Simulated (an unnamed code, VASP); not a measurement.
**Hf4Al3Cl: VASP beside the unnamed code**

```xyz
8
Lattice="4.3577 0.0000 0.0000 -2.1789 3.7739 0.0000 0.0000 0.0000 14.2105" Properties=species:S:1:pos:R:3 pbc="T T T"
Hf    2.1789    1.2580    2.5356
Hf    2.1789    1.2580   11.6749
Hf    2.1789    1.2580    0.0000
Hf    0.0000    0.0000    7.1053
Al    0.0000    2.5159    0.0000
Al    2.1789    1.2580    5.2513
Al    2.1789    1.2580    8.9593
Cl    0.0000    2.5159    7.1053
```

Alike in both runs: functional PBE; k mesh 12 × 12 × 4; occupations gaussian, width 0.1 eV; no spin polarisation.

The unnamed code relaxed the structure, and its values are those at the end. VASP's run is a single point on that final structure, the one shown.

|  | VASP | unnamed code |
| --- | --- | --- |
| version | VASP 6.6.1 | unnamed code |
| potentials or method | VASP PAW PBE potentials, release 64 (Hf_pv, Al, Cl) | scalar-relativistic, plane waves, PAW |
| plane-wave cutoff (eV) | 520 | 420 |
| valence electrons in the cell | 56 | 120 |

|  | VASP | unnamed code | unnamed code less VASP |
| --- | --- | --- | --- |
| gap on the k mesh at the Fermi level (eV) | none | none | - |
| pressure (GPa) | -0.1 | 0.0 | +0.13 |
| rms of the force components (eV/Å) | 0.012 | 0.001 | -0.0115 |

A gap of «none» marks a metal or a gap that the smearing closes. VASP's potentials hold 56 valence electrons a cell and the unnamed code's 120, so a difference there can come from the potentials and not from the codes.

Neither program's run includes spin-orbit coupling.

Cost of the runs:

|  | VASP | unnamed code |
| --- | --- | --- |
| wall time | not given | 6.4 min |
| run on | 1 core | 1 thread |
| processor | AMD EPYC 7R43 (Zen 3) | AMD EPYC 7B13 (Zen 3) |
| launch command | `mpirun -np 1 vasp_std > vasp.out` | `dft run input.yaml --threads 1 --pin off --max-ram 2560MiB --backend cpu --events-out ev --progress --plain --runs-dir out` |

Each run was timed once on a host shared with other jobs, which can slow it. The unnamed code's time covers its whole relaxation, of 4 steps. The unnamed code was a development build.
